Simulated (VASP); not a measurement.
# Nb (Im-3m) in VASP: a series of runs

The runs below take Nb through relaxation of cell and atoms, single point, with LDA.

Program: VASP 6.6.1. These are calculated values, not measurements. Logs are shortened: lines on timing, memory, paths and dates and some standing lists are left out, and cuts for length are marked.

### 1 The cell of the first run

The structure is cubic, space group Im-3m (No. 229). Conventional cell: a = 3.253 Å, b = 3.253 Å, c = 3.253 Å, α = 90.00°, β = 90.00°, γ = 90.00°. Within 3.7 Å of Nb (site symmetry m-3m) lie 14 Nb at 2.82 to 3.25 Å.

### 2 Relaxation of cell and atoms, LDA

INCAR

```
SYSTEM = Nb
ALGO = Normal
EDIFF = 1E-7
EDIFFG = -0.002
ENCUT = 500
GGA_COMPAT = .False.
IBRION = 2
ISIF = 3
ISMEAR = 0
LASPH = .True.
LCHARG = .False.
LREAL = .False.
LWAVE = .False.
NELM = 120
NELMIN = 4
NSW = 100
PREC = Accurate
SIGMA = 0.1
```

KPOINTS

```
k-points
0
Gamma
  18 18 18
  0 0 0
```

POSCAR

```
Nb
1.0
   -1.6267284720      1.6267284720      1.6267284720
    1.6267284720     -1.6267284720      1.6267284720
    1.6267284720      1.6267284720     -1.6267284720
Nb
1
Direct
    0.0000000000      0.0000000000      0.0000000000
```

Potentials or basis: VASP PAW LDA potentials, release 64 (Nb_sv).

Started as:

```
> cat potpaw_LDA.64/Nb_sv/POTCAR > POTCAR
> mpirun -np 1 vasp_std > vasp.out
```

OUTCAR:

```text
SYSTEM = Nb
   EDIFF = 1E-7
   EDIFFG = -0.002
   ENCUT = 500
   IBRION = 2
   ISIF = 3
   ISMEAR = 0
   LASPH = .True.
   LREAL = .False.
   NELM = 120
   NELMIN = 4
   NSW = 100
   PREC = Accurate

 ion  position               nearest neighbor table
   1  0.000  0.000  0.000-

  LATTYP: Found a body centered cubic cell.
 ALAT       =     3.2534569440

  Lattice vectors:

 A1 = (  -1.6267284720,   1.6267284720,   1.6267284720)
 A2 = (   1.6267284720,  -1.6267284720,   1.6267284720)
 A3 = (   1.6267284720,   1.6267284720,  -1.6267284720)

Analysis of symmetry for initial positions (statically):
=====================================================================
 Subroutine PRICEL returns:
 Original cell was already a primitive cell.

 Routine SETGRP: Setting up the symmetry group for a
 body centered cubic supercell.

 Subroutine GETGRP returns: Found 48 space group operations
 (whereof 48 operations were pure point group operations)
 out of a pool of 48 trial point group operations.

The static configuration has the point symmetry O_h .

Analysis of symmetry for dynamics (positions and initial velocities):
=====================================================================
 Subroutine PRICEL returns:
 Original cell was already a primitive cell.

 Routine SETGRP: Setting up the symmetry group for a
 body centered cubic supercell.

 Subroutine GETGRP returns: Found 48 space group operations
 (whereof 48 operations were pure point group operations)
 out of a pool of 48 trial point group operations.

The dynamic configuration has the point symmetry O_h .

 Subroutine INISYM returns: Found 48 space group operations
 (whereof 48 operations are pure point group operations),
 and found     1 'primitive' translations

----------------------------------------------------------------------------------------

                                     Primitive cell

  volume of cell :      17.2189

  direct lattice vectors                    reciprocal lattice vectors
    -1.626728472  1.626728472  1.626728472     0.000000000  0.307365371  0.307365371
     1.626728472 -1.626728472  1.626728472     0.307365371  0.000000000  0.307365371
     1.626728472  1.626728472 -1.626728472     0.307365371  0.307365371  0.000000000

  length of vectors
     2.817576364  2.817576364  2.817576364     0.434680276  0.434680276  0.434680276

  position of ions in fractional coordinates (direct lattice)
     0.000000000  0.000000000  0.000000000

  ion indices of the primitive-cell ions
   primitive index   ion index
                 1           1

----------------------------------------------------------------------------------------

 KPOINTS: k-points

Automatic generation of k-mesh.
 Grid dimensions read from file:
 generate k-points for:   18   18   18

 Generating k-lattice:

  Cartesian coordinates                     Fractional coordinates (reciprocal lattice)
     0.000000000  0.017075854  0.017075854     0.055555556  0.000000000  0.000000000
     0.017075854  0.000000000  0.017075854     0.000000000  0.055555556  0.000000000
     0.017075854  0.017075854  0.000000000     0.000000000  0.000000000  0.055555556

  Length of vectors
     0.024148904  0.024148904  0.024148904

  Shift w.r.t. Gamma in fractional coordinates (k-lattice)
     0.000000000  0.000000000  0.000000000

 Subroutine IBZKPT returns following result:
 ===========================================

 Found    195 irreducible k-points:

 Following reciprocal coordinates:
            Coordinates               Weight
  0.000000  0.000000  0.000000      1.000000
  0.055556  0.000000  0.000000     12.000000
  0.111111  0.000000  0.000000     12.000000
  0.166667  0.000000  0.000000     12.000000
  0.222222  0.000000  0.000000     12.000000
  0.277778  0.000000  0.000000     12.000000
[... 16 lines left out ...]
  0.333333  0.111111  0.000000     48.000000
  0.388889  0.111111  0.000000     48.000000
 [... further k-points ...]
   k-points           NKPTS =    195   k-points in BZ     NKDIM =    195   number of bands    NBANDS=     10
   number of dos      NEDOS =    301   number of ions     NIONS =      1
   total plane-waves  NPLWV =  13824
   dimension x,y,z NGX =    24 NGY =   24 NGZ =   24
   dimension x,y,z NGXF=    48 NGYF=   48 NGZF=   48
   ions per type =               1
   NGX,Y,Z   is equivalent  to a cutoff of  14.16, 14.16, 14.16 a.u.
   NGXF,Y,Z  is equivalent  to a cutoff of  28.32, 28.32, 28.32 a.u.
 SYSTEM =  Nb
   PREC   = accura    normal or accurate (medium, high low for compatibility)
   ISTART =      0    job   : 0-new  1-cont  2-samecut
   ICHARG =      2    charge: 1-file 2-atom 10-const
   ISPIN  =      1    spin polarized calculation?
   LNONCOLLINEAR =      F non collinear calculations
   LSORBIT =      F    spin-orbit coupling
   LASPH  =      T    aspherical Exc in radial PAW
   ENCUT  =  500.0 eV  36.75 Ry    6.06 a.u.   5.14  5.14  5.14*2*pi/ulx,y,z
   NELM   =    120;   NELMIN=  4; NELMDL= -5     # of ELM steps
   EDIFF  = 0.1E-06   stopping-criterion for ELM
   LREAL  =      F    real-space projection
   EDIFFG = -.2E-02   stopping-criterion for IOM
   NSW    =    100    number of steps for IOM
   IBRION =      2    ionic relax: 0-MD 1-quasi-New 2-CG
   NFREE  =      1    steps in history (QN), initial steepest desc. (CG)
   ISIF   =      3    stress and relaxation
   ISYM   =      2    0-nonsym 1-usesym 2-fastsym
   POTIM  = 0.5000    time-step for ionic-motion
   TEBEG  =    0.0;   TEEND  =   0.0 temperature during run
   PSTRESS=    0.0 pullay stress
   NELECT =      13.0000    total number of electrons
   NUPDOWN=      -1.0000    fix difference up-down
   EMIN   =  10.00;   EMAX   =-10.00  energy-range for DOS
   EFERMI =   0.00;   METHOD = LEGACY
   ISMEAR =     0;   SIGMA  =   0.10  broadening in eV -4-tet -1-fermi 0-gaus
   EFERMI_NEDOS =   21; number of points for ismear=-14 and -15
   IALGO  =     38    algorithm
   IMIX   =      4    mixing-type and parameters
     AMIX     =   0.40;   BMIX     =  1.00
     AMIX_MAG =   1.60;   BMIX_MAG =  1.00
  volume/ion in A,a.u.               =      17.22       116.20
  Fermi-wavevector in a.u.,A,eV,Ry     =   1.490691  2.816997 30.234307  2.222159
  Thomas-Fermi vector in A             =   2.603441
   LORBIT       =      0    0 simple, 1 ext, 2 COOP (PROOUT), +10 PAW based schemes
   GGA     = CA    functional components
   LHFCALC =     F    Hartree Fock is set to
   AEXX    =    0.0000 exact exchange contribution
   IVDW    =     0    specifies the selected vdW correction
   LEPSILON=     F    determine dielectric tensor
   LRPA    =     F    only Hartree local field effects (RPA)
 conjugate gradient relaxation of ions
 non-spin polarized calculation
 Gauss-broadening in eV      SIGMA  =   0.10
  energy-cutoff  :      500.00
  volume of cell :       17.22
 maximum number of plane-waves:       466
 NGX is ok and might be reduce to    24

--------------------------------------- Ionic step        1  -------------------------------------------

 number of electron      13.0000001 magnetization

 Free energy of the ion-electron system (eV)
  ---------------------------------------------------
  ext. energy  EPLUGINS =         0.00000000
  ---------------------------------------------------
  free energy    TOTEN  =       -11.25821832 eV

  energy without entropy =      -11.25052690  energy(sigma->0) =      -11.25437261

------------------------ aborting loop because EDIFF is reached ----------------------------------------

  FORCE on cell =-STRESS in cart. coord.  units (eV):
  Direction    XX          YY          ZZ          XY          YZ          ZX
  --------------------------------------------------------------------------------------
  -------------------------------------------------------------------------------------
  Total       -0.1332101     -0.1332101     -0.1332101     -0.0000000     -0.0000000      0.0000000
  in kB      -12.3948891    -12.3948891    -12.3948891     -0.0000000     -0.0000000      0.0000000
  external PRESSURE =     -12.3948891 kB  Pullay stress =       0.0000000 kB

 VOLUME and BASIS-vectors are now :
 -----------------------------------------------------------------------------
  energy-cutoff  :      500.00
  volume of cell :       17.22
      direct lattice vectors                 reciprocal lattice vectors
    -1.626728472  1.626728472  1.626728472     0.000000000  0.307365371  0.307365371
     1.626728472 -1.626728472  1.626728472     0.307365371  0.000000000  0.307365371
     1.626728472  1.626728472 -1.626728472     0.307365371  0.307365371  0.000000000
[... 36 lines left out ...]
 POSITION                                       TOTAL-FORCE (eV/Angst)
 -----------------------------------------------------------------------------------
      0.00000      3.23255      0.00000        -0.000000     -0.000000      0.000000
 -----------------------------------------------------------------------------------
    total drift:                               -0.000000     -0.000000      0.000000

  FREE ENERGIE OF THE ION-ELECTRON SYSTEM (eV)
  ---------------------------------------------------
  free  energy   TOTEN  =       -11.2569273835 eV

  energy  without entropy=      -11.2493788889  energy(sigma->0) =      -11.25315314

--------------------------------------- Ionic step        3  -------------------------------------------

 number of electron      13.0000001 magnetization

 Free energy of the ion-electron system (eV)
  ---------------------------------------------------
  ext. energy  EPLUGINS =         0.00000000
  ---------------------------------------------------
  free energy    TOTEN  =       -11.25863005 eV

  energy without entropy =      -11.25098883  energy(sigma->0) =      -11.25480944

 E-fermi :  11.7235     XC(G=0): -12.9813

 val. band max:       11.7214153239   @ k =  -0.1111   0.1667   0.0556
 cond. band min:      11.7260778383   @ k =   0.1111   0.0000   0.0000
 fundamental gap:      0.0046625144
 Fermi energy:        11.7234573518

 k-point     1 :       0.0000    0.0000    0.0000
  band No.  band energies     occupation
      1     -42.2845      2.00000
      2     -17.6115      2.00000
      3     -17.6115      2.00000
      4     -17.6115      2.00000
      5       5.7179      2.00000
      6      12.0476      0.00000
      7      12.0476      0.00000
      8      12.0476      0.00000
      9      15.1248      0.00000
     10      15.1248      0.00000

 k-point     2 :       0.0556    0.0000    0.0000
  band No.  band energies     occupation
      1     -42.2754      2.00000
      2     -17.6646      2.00000
      3     -17.6274      2.00000
      4     -17.6120      2.00000
      5       5.8546      2.00000
      6      11.9620      0.00074
      7      12.0285      0.00002
      8      12.1788      0.00000
      9      14.9879      0.00000
     10      15.1242      0.00000
[... 274 lines left out ...]
 k-point    24 :       0.3889    0.1111    0.0000
  band No.  band energies     occupation
      1     -41.9757      2.00000
      2     -19.1254      2.00000
      3     -18.1639      2.00000
      4     -17.6989      2.00000
      5       8.1963      2.00000
      6      10.0393      2.00000
      7      13.0290      0.00000
      8      15.0341      0.00000
      9      16.2136      0.00000
     10      18.9254      0.00000

 [... further k-points ...]

------------------------ aborting loop because EDIFF is reached ----------------------------------------

  FORCE on cell =-STRESS in cart. coord.  units (eV):
  Direction    XX          YY          ZZ          XY          YZ          ZX
  --------------------------------------------------------------------------------------
  -------------------------------------------------------------------------------------
  Total       -0.0007537     -0.0007537     -0.0007537      0.0000000     -0.0000000     -0.0000000
  in kB       -0.0705740     -0.0705740     -0.0705740      0.0000000     -0.0000000     -0.0000000
  external PRESSURE =      -0.0705740 kB  Pullay stress =       0.0000000 kB

 VOLUME and BASIS-vectors are now :
 -----------------------------------------------------------------------------
  energy-cutoff  :      500.00
  volume of cell :       17.11
      direct lattice vectors                 reciprocal lattice vectors
    -1.623284769  1.623284769  1.623284769     0.000000000  0.308017428  0.308017428
     1.623284769 -1.623284769  1.623284769     0.308017428  0.000000000  0.308017428
     1.623284769  1.623284769 -1.623284769     0.308017428  0.308017428  0.000000000

 POSITION                                       TOTAL-FORCE (eV/Angst)
 -----------------------------------------------------------------------------------
      0.00000     -0.00000      0.00000        -0.000000      0.000000     -0.000000
 -----------------------------------------------------------------------------------
    total drift:                                0.000000      0.000000      0.000000

  FREE ENERGIE OF THE ION-ELECTRON SYSTEM (eV)
  ---------------------------------------------------
  free  energy   TOTEN  =       -11.2586300453 eV

  energy  without entropy=      -11.2509888269  energy(sigma->0) =      -11.25480944

 reached required accuracy - stopping structural energy minimisation
```

Run time: 53 s. Hardware: 1 thread of Intel Xeon (Emerald Rapids), shared host; peak memory 0.16 GiB.

What came out:

* Free energy: -11.2586 eV
* Relaxed volume: 17.11 Å³/atom
* Relaxed cell: a = 2.812 Å, b = 2.812 Å, c = 2.812 Å, α = 109.47°, β = 109.47°, γ = 109.47°
* Space group after relaxing (to 0.1 Å): Im-3m (No. 229)
* Energy gained by relaxing: 0.4 meV/atom
* Ionic steps: 3
* Pressure after relaxing: 0.0 GPa
* Band gap on the k mesh: zero (an odd number of electrons rules out a gap without spin polarisation)

The path:
```
step  energy change (eV)  largest force (eV/Å)  pressure (GPa)  volume (Å³)
   1              0.0000                0.0000           -1.24        17.22
   2              0.0013                0.0000            2.50        16.89
   3             -0.0004                0.0000           -0.01        17.11
```

Final structure:
```yaml
crystal:
  lattice:
    - [-1.62328, 1.62328, 1.62328]
    - [1.62328, -1.62328, 1.62328]
    - [1.62328, 1.62328, -1.62328]
  atoms:
    - { symbol: Nb, position: [0.00000, 0.00000, 0.00000] }
```

LDA usually gives volumes a few per cent too small. Zero-point motion and thermal expansion aren't in these numbers.

### 3 Single point, LDA

INCAR

```
ALGO = Normal
EDIFF = 1E-6
ENCUT = 500
GGA = CA
GGA_COMPAT = F
ISIF = 2
ISMEAR = 0
LASPH = T
LCHARG = F
LREAL = F
LWAVE = F
NBANDS = 12
NELM = 120
PREC = Accurate
SIGMA = 0.1
```

KPOINTS

```
k-points
0
Gamma
  8 8 8
```

POSCAR is that of step 2.

Potentials or basis: VASP PAW LDA potentials, release 64 (Nb_sv).

Started as:

```
> cat potpaw_LDA.64/Nb_sv/POTCAR > POTCAR
> mpirun -np 1 vasp_std > vasp.out
```

Run time: 5 s. Hardware: 1 thread of Intel Xeon 8481C, shared host; peak memory 0.12 GiB.

The run converged. Its results:

| Property | Result |
| --- | --- |
| Free energy | -11.2792 eV |
| Pressure | -0.3 GPa |
| Band gap on the k mesh | zero (an odd number of electrons rules out a gap without spin polarisation) |

Levels at points of the mesh, in eV from the Fermi level:
```tsv
k point	band 4	band 5	band 6	band 7	band 8	band 9
(0.00, 0.00, 0.00)	-29.25	-5.86	0.44	0.44	0.44	3.50
(0.50, 0.00, 0.00)	-29.27	-3.79	-1.70	2.72	3.56	4.28
(0.50, 0.50, 0.50)	-30.33	-3.87	-3.87	6.04	6.04	6.04
```

The gap in the log of VASP goes by the Fermi energy; the results here count the filled bands.